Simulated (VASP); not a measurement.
Al2C3: single point with PBE

Crystal: Al2C3.

```
CELL_PARAMETERS angstrom
4.10288 0.00000 0.00000
0.00000 4.10288 0.00000
0.00000 0.00000 4.10288
ATOMIC_POSITIONS crystal
Al 0.00000 0.00000 0.00000
Al 0.50000 0.50000 0.50000
C 0.50000 0.00000 0.00000
C 0.00000 0.50000 0.00000
C 0.00000 0.00000 0.50000
```

The cell was generated, and may not be a known phase.

* Program: VASP 6.6.1
* Task: single point
* Functional: PBE
* Potentials or basis: VASP PAW PBE potentials, release 64 (Al, C)
* Cutoff: 600 eV
* k mesh: 4 × 4 × 4
* Occupations: gaussian, width 0.1 eV
* Spin: no spin polarisation
* Dipole correction: no
* Further INCAR settings: ALGO = Normal; EDIFF = 1e-06; NBANDS = 17

```json
{
 "Pressure": "-13.0 GPa",
 "Band gap on the k mesh": "zero (bands 9 and 10 overlap by 1.42 eV)"
}
```

Levels at points of the mesh, in eV from the Fermi level:
| k point | band 5 | band 6 | band 7 | band 8 | band 9 | band 10 | band 11 | band 12 | band 13 | band 14 |
| --- | --- | --- | --- | --- | --- | --- | --- | --- | --- | --- |
| (0.00, 0.00, 0.00) | -4.25 | -4.25 | -1.88 | 0.75 | 0.75 | 0.75 | 0.88 | 0.88 | 0.88 | 7.06 |
| (0.50, 0.00, 0.00) | -3.40 | -3.23 | -1.99 | -1.18 | -1.18 | -0.36 | 1.10 | 1.10 | 2.64 | 3.43 |
| (0.50, 0.50, 0.00) | -3.85 | -2.56 | -1.08 | -1.08 | -0.67 | -0.67 | 0.51 | 1.54 | 2.37 | 3.75 |
| (0.50, 0.50, 0.50) | -4.04 | -4.04 | -4.04 | -2.47 | 0.56 | 0.56 | 2.46 | 2.46 | 2.46 | 7.32 |

Wall time 20 s on 1 thread of Intel Xeon 8481C (shared host), peak memory 0.2 GiB.

Caveat: the k points lie up to 0.38 Å⁻¹ apart, too coarse for converged energies and pressures of a metal.
